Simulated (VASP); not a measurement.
# TiAl3 (Amm2) in VASP: single point with PBEsol

Aim: the single point of TiAl3 with PBEsol.

Program: VASP 6.6.1. These are calculated values, not measurements. Logs are shortened: lines on timing, memory, paths and dates and some standing lists are left out, and cuts for length are marked.

### 1 The cell of the first run

Symmetry: Amm2, No. 38, orthorhombic system. The conventional cell has a = 3.948 Å, b = 7.896 Å, c = 7.896 Å, α = 90.00°, β = 90.00°, γ = 90.00°. Ti (site symmetry m) has 12 Al at 2.72 to 2.87 Å and 5 Ti at 3.73 to 3.95 Å within 4.0 Å. Within 3.5 Å of Al (site symmetry mm2) lie 8 Al at 2.69 to 2.90 Å and 4 Ti at 2.72 Å. Al (site symmetry mm2) has 8 Al at 2.69 to 2.90 Å and 4 Ti at 2.87 Å within 3.5 Å. Within 3.5 Å of Al (site symmetry m) lie 8 Al at 2.69 to 2.90 Å and 4 Ti at 2.79 to 2.80 Å. Within 3.5 Å of Al (site symmetry mm2) lie 8 Al at 2.69 to 2.79 Å and 4 Ti at 2.77 to 2.82 Å. Al (site symmetry mm2) has 4 Ti at 2.77 to 2.82 Å and 14 Al at 2.79 to 4.09 Å within 4.1 Å.

### 2 Single point, PBEsol (atoms displaced along several vibrational modes)

The input, INCAR:

```
PREC = Accurate ; ENCUT = 520
EDIFF = 1E-6 ; ISMEAR = 0
SIGMA = 0.15 ; LREAL = F
LASPH = T ; NELM = 80
ALGO = Fast ; ISIF = 2
LWAVE = F ; LCHARG = F
GGA = PS ; NBANDS = 31
```

The input, KPOINTS:

```
regular mesh
0
Gamma
  10 8 8
```

The input, POSCAR:

```
TiAl3
1.0
   -3.9479576782      0.0000000000      0.0000000000
    0.0000000000      3.9479576782      3.9479576782
    0.0000000000      3.9479576782     -3.9479576782
Ti Al
2 6
Direct
    0.0000000000     -0.0135766400     -0.0135766400
    0.0000000000      0.5135766400      0.5135766400
    0.5000000000      0.7407293839      0.7592706161
    0.5000000000      0.2592706161      0.2407293839
    0.5000000000      0.7407293839      0.2407293839
    0.5000000000      0.2592706161      0.7592706161
    1.0000000000      0.4908019765      0.0091980235
    1.0000000000      0.0091980235      0.4908019765
```

Potentials or basis: VASP PAW PBE potentials, release 64 (Ti_sv, Al).

The run is started by

```bash
> cat potpaw_PBE.64/Ti_sv/POTCAR potpaw_PBE.64/Al/POTCAR > POTCAR
> mpirun -np 1 vasp_std > vasp.out
```

OUTCAR:

```text
PREC = Accurate
   ENCUT = 520
   EDIFF = 1E-6
   ISMEAR = 0
   LREAL = F
   LASPH = T
   NELM = 80
   ISIF = 2
   GGA = PS

 ion  position               nearest neighbor table
   1  0.000  0.986  0.986-   3 2.72   3 2.72   8 2.77   7 2.77   5 2.79   5 2.79   6 2.80   6 2.80
                             7 2.82   8 2.82   4 2.87   4 2.87
   2  0.000  0.514  0.514-   3 2.72   3 2.72   8 2.77   7 2.77   6 2.79   6 2.79   5 2.80   5 2.80
                             8 2.82   7 2.82   4 2.87   4 2.87
   3  0.500  0.741  0.759-   5 2.69   6 2.69   1 2.72   2 2.72   1 2.72   2 2.72   7 2.79   7 2.79
                             5 2.90   6 2.90   8 2.90   8 2.90
   4  0.500  0.259  0.241-   5 2.69   6 2.69   7 2.69   7 2.69   8 2.79   8 2.79   1 2.87   2 2.87
                             1 2.87   2 2.87   6 2.90   5 2.90
   5  0.500  0.741  0.241-   3 2.69   4 2.69   7 2.74   7 2.74   1 2.79   1 2.79   2 2.80   2 2.80
                             8 2.84   8 2.84   4 2.90   3 2.90
   6  0.500  0.259  0.759-   3 2.69   4 2.69   7 2.74   7 2.74   2 2.79   2 2.79   1 2.80   1 2.80
                             8 2.84   8 2.84   4 2.90   3 2.90
   7  0.000  0.491  0.009-   4 2.69   4 2.69   6 2.74   5 2.74   5 2.74   6 2.74   1 2.77   2 2.77
                             3 2.79   3 2.79   2 2.82   1 2.82
   8  0.000  0.009  0.491-   1 2.77   2 2.77   4 2.79   4 2.79   1 2.82   2 2.82   5 2.84   6 2.84
                             5 2.84   6 2.84   3 2.90   3 2.90

  LATTYP: Found a simple tetragonal cell.
 ALAT       =     5.5832552922
 C/A-ratio  =     0.7071067812

  Lattice vectors:

 A1 = (   0.0000000000,   3.9479576782,   3.9479576782)
 A2 = (   0.0000000000,   3.9479576782,  -3.9479576782)
 A3 = (  -3.9479576782,   0.0000000000,   0.0000000000)

Analysis of symmetry for initial positions (statically):
=====================================================================
 Subroutine PRICEL returns:
 Original cell was already a primitive cell.

 Routine SETGRP: Setting up the symmetry group for a
 simple tetragonal supercell.

 Subroutine GETGRP returns: Found  4 space group operations
 (whereof  2 operations were pure point group operations)
 out of a pool of 16 trial point group operations.

The static configuration has the point symmetry C_1h.
 The point group associated with its full space group is C_2v.

Analysis of symmetry for dynamics (positions and initial velocities):
=====================================================================
 Subroutine PRICEL returns:
 Original cell was already a primitive cell.

 Routine SETGRP: Setting up the symmetry group for a
 simple tetragonal supercell.

 Subroutine GETGRP returns: Found  4 space group operations
 (whereof  2 operations were pure point group operations)
 out of a pool of 16 trial point group operations.

The dynamic configuration has the point symmetry C_1h.
 The point group associated with its full space group is C_2v.

 Subroutine INISYM returns: Found  4 space group operations
 (whereof  2 operations are pure point group operations),
 and found     1 'primitive' translations

----------------------------------------------------------------------------------------

                                     Primitive cell

  volume of cell :     123.0687

  direct lattice vectors                    reciprocal lattice vectors
    -3.947957678  0.000000000  0.000000000    -0.253295522  0.000000000  0.000000000
     0.000000000  3.947957678  3.947957678     0.000000000  0.126647761  0.126647761
     0.000000000  3.947957678 -3.947957678     0.000000000  0.126647761 -0.126647761

  length of vectors
     3.947957678  5.583255292  5.583255292     0.253295522  0.179106981  0.179106981

  position of ions in fractional coordinates (direct lattice)
     0.000000000  0.986423360  0.986423360
     0.000000000  0.513576640  0.513576640
     0.500000000  0.740729384  0.759270616
     0.500000000  0.259270616  0.240729384
     0.500000000  0.740729384  0.240729384
     0.500000000  0.259270616  0.759270616
     0.000000000  0.490801977  0.009198023
     0.000000000  0.009198023  0.490801977

  ion indices of the primitive-cell ions
   primitive index   ion index
                 1           1
                 2           2
                 3           3
                 4           4
                 5           5
                 6           6
                 7           7
                 8           8

----------------------------------------------------------------------------------------

 KPOINTS: regular mesh

Automatic generation of k-mesh.
 Grid dimensions read from file:
 generate k-points for:   10    8    8

 Generating k-lattice:

  Cartesian coordinates                     Fractional coordinates (reciprocal lattice)
    -0.025329552  0.000000000  0.000000000     0.100000000  0.000000000  0.000000000
     0.000000000  0.015830970  0.015830970     0.000000000  0.125000000  0.000000000
     0.000000000  0.015830970 -0.015830970     0.000000000  0.000000000  0.125000000

  Length of vectors
     0.025329552  0.022388373  0.022388373

  Shift w.r.t. Gamma in fractional coordinates (k-lattice)
     0.000000000  0.000000000  0.000000000

 Subroutine IBZKPT returns following result:
 ===========================================

 Found    126 irreducible k-points:

 Following reciprocal coordinates:
            Coordinates               Weight
  0.000000  0.000000  0.000000      1.000000
  0.100000  0.000000  0.000000      2.000000
  0.200000  0.000000  0.000000      2.000000
  0.300000  0.000000  0.000000      2.000000
  0.400000  0.000000  0.000000      2.000000
  0.500000  0.000000  0.000000      1.000000
[... 16 lines left out ...]
  0.400000  0.375000  0.000000      8.000000
  0.500000  0.375000  0.000000      4.000000
 [... further k-points ...]
   k-points           NKPTS =    126   k-points in BZ     NKDIM =    126   number of bands    NBANDS=     31
   number of dos      NEDOS =    301   number of ions     NIONS =      8
   total plane-waves  NPLWV =  52920
   dimension x,y,z NGX =    30 NGY =   42 NGZ =   42
   dimension x,y,z NGXF=    60 NGYF=   84 NGZF=   84
   ions per type =               2   6
   NGX,Y,Z   is equivalent  to a cutoff of  12.63, 12.51, 12.51 a.u.
   NGXF,Y,Z  is equivalent  to a cutoff of  25.27, 25.01, 25.01 a.u.
 SYSTEM =  unknown system
   PREC   = accura    normal or accurate (medium, high low for compatibility)
   ISTART =      0    job   : 0-new  1-cont  2-samecut
   ICHARG =      2    charge: 1-file 2-atom 10-const
   ISPIN  =      1    spin polarized calculation?
   LNONCOLLINEAR =      F non collinear calculations
   LSORBIT =      F    spin-orbit coupling
   LASPH  =      T    aspherical Exc in radial PAW
   ENCUT  =  520.0 eV  38.22 Ry    6.18 a.u.   7.34 10.38 10.38*2*pi/ulx,y,z
   NELM   =     80;   NELMIN=  2; NELMDL= -5     # of ELM steps
   EDIFF  = 0.1E-05   stopping-criterion for ELM
   LREAL  =      F    real-space projection
   EDIFFG = 0.1E-04   stopping-criterion for IOM
   NSW    =      0    number of steps for IOM
   IBRION =     -1    ionic relax: 0-MD 1-quasi-New 2-CG
   NFREE  =      0    steps in history (QN), initial steepest desc. (CG)
   ISIF   =      2    stress and relaxation
   ISYM   =      2    0-nonsym 1-usesym 2-fastsym
   POTIM  = 0.5000    time-step for ionic-motion
   TEBEG  =    0.0;   TEEND  =   0.0 temperature during run
   PSTRESS=    0.0 pullay stress
   NELECT =      42.0000    total number of electrons
   NUPDOWN=      -1.0000    fix difference up-down
   EMIN   =  10.00;   EMAX   =-10.00  energy-range for DOS
   EFERMI =   0.00;   METHOD = LEGACY
   ISMEAR =     0;   SIGMA  =   0.15  broadening in eV -4-tet -1-fermi 0-gaus
   EFERMI_NEDOS =   21; number of points for ismear=-14 and -15
   IALGO  =     68    algorithm
   IMIX   =      4    mixing-type and parameters
     AMIX     =   0.40;   BMIX     =  1.00
     AMIX_MAG =   1.60;   BMIX_MAG =  1.00
  volume/ion in A,a.u.               =      15.38       103.81
  Fermi-wavevector in a.u.,A,eV,Ry     =   1.144042  2.161927 17.807753  1.308833
  Thomas-Fermi vector in A             =   2.280736
   LORBIT       =      0    0 simple, 1 ext, 2 COOP (PROOUT), +10 PAW based schemes
   GGA     = PS    functional components
   LHFCALC =     F    Hartree Fock is set to
   AEXX    =    0.0000 exact exchange contribution
   IVDW    =     0    specifies the selected vdW correction
   LEPSILON=     F    determine dielectric tensor
   LRPA    =     F    only Hartree local field effects (RPA)
 non-spin polarized calculation
 RMM-DIIS sequential band-by-band and
 Gauss-broadening in eV      SIGMA  =   0.15
  energy-cutoff  :      520.00
  volume of cell :      123.07
 maximum number of plane-waves:      3348
 NGX is ok and might be reduce to    30

 number of electron      41.9999993 magnetization

 Free energy of the ion-electron system (eV)
  ---------------------------------------------------
  ext. energy  EPLUGINS =         0.00000000
  ---------------------------------------------------
  free energy    TOTEN  =       -44.09612285 eV

  energy without entropy =      -44.04341314  energy(sigma->0) =      -44.06976800

 E-fermi :   9.0775     XC(G=0): -10.9359

 val. band max:        9.0758653831   @ k =   0.2000   0.3750   0.1250
 cond. band min:       9.0775683262   @ k =   0.0000   0.3750   0.0000
 fundamental gap:      0.0017029431
 Fermi energy:         9.0774989302

 k-point     1 :       0.0000    0.0000    0.0000
  band No.  band energies     occupation
      1     -47.6075      2.00000
      2     -47.6056      2.00000
      3     -24.0371      2.00000
      4     -24.0282      2.00000
      5     -24.0194      2.00000
      6     -24.0189      2.00000
[... 23 lines left out ...]
     30      12.6918      0.00000
     31      14.0458      0.00000
[... 751 lines left out ...]
      1     -47.6062      2.00000
      2     -47.6052      2.00000
      3     -24.0392      2.00000
      4     -24.0365      2.00000
      5     -24.0298      2.00000
      6     -24.0242      2.00000
[... 23 lines left out ...]
     30      11.9200      0.00000
     31      12.1743      0.00000

 [... further k-points ...]

------------------------ aborting loop because EDIFF is reached ----------------------------------------

  FORCE on cell =-STRESS in cart. coord.  units (eV):
  Direction    XX          YY          ZZ          XY          YZ          ZX
  --------------------------------------------------------------------------------------
  -------------------------------------------------------------------------------------
  Total        0.3697202      1.1306018      0.3517200      0.0000000      0.0000000      0.0000000
  in kB        4.8132270     14.7188134      4.5788892      0.0000000      0.0000000      0.0000000
  external PRESSURE =       8.0369766 kB  Pullay stress =       0.0000000 kB

 VOLUME and BASIS-vectors are now :
 -----------------------------------------------------------------------------
  energy-cutoff  :      520.00
  volume of cell :      123.07
      direct lattice vectors                 reciprocal lattice vectors
    -3.947957678  0.000000000  0.000000000    -0.253295522  0.000000000  0.000000000
     0.000000000  3.947957678  3.947957678     0.000000000  0.126647761  0.126647761
     0.000000000  3.947957678 -3.947957678     0.000000000  0.126647761 -0.126647761

 POSITION                                       TOTAL-FORCE (eV/Angst)
 -----------------------------------------------------------------------------------
      0.00000      7.78872      0.00000         0.000000      0.557452      0.029742
      0.00000      4.05516      0.00000         0.000000     -0.557452      0.029742
     -1.97398      5.92194     -0.07320         0.000000      0.000000      0.625271
     -1.97398      1.97398      0.07320         0.000000      0.000000     -0.705277
     -1.97398      3.87476      1.97398         0.000000      0.662053     -0.013723
     -1.97398      4.02116     -1.97398         0.000000     -0.662053     -0.013723
      0.00000      1.97398      1.90135         0.000000      0.000000      0.220173
      0.00000      1.97398     -1.90135         0.000000      0.000000     -0.172205
 -----------------------------------------------------------------------------------
    total drift:                                0.000000     -0.000000      0.000011

  FREE ENERGIE OF THE ION-ELECTRON SYSTEM (eV)
  ---------------------------------------------------
  free  energy   TOTEN  =       -44.0961228492 eV

  energy  without entropy=      -44.0434131410  energy(sigma->0) =      -44.06976800
```

Run time: 23 min. Hardware: 1 thread of AMD EPYC 7R13 (Zen 3), shared host; peak memory 0.45 GiB.

Results:

```yaml
Free_energy: -44.0961 eV
Pressure: 0.8 GPa
Largest_force: 0.705 eV/Å
Band_gap_on_the_k_mesh: zero (bands 21 and 22 overlap by 0.78 eV)
```

Forces on the atoms (eV/Å):
```
Ti   0.000  0.557  0.030
Ti   0.000 -0.557  0.030
Al   0.000  0.000  0.625
Al   0.000  0.000 -0.705
Al   0.000  0.662 -0.014
Al   0.000 -0.662 -0.014
Al   0.000  0.000  0.220
Al   0.000  0.000 -0.172
```

Caveat: the cell differs from its parent crystal (atoms displaced along several vibrational modes); the PAW data sets were made with another functional, which shifts forces and pressure a little.
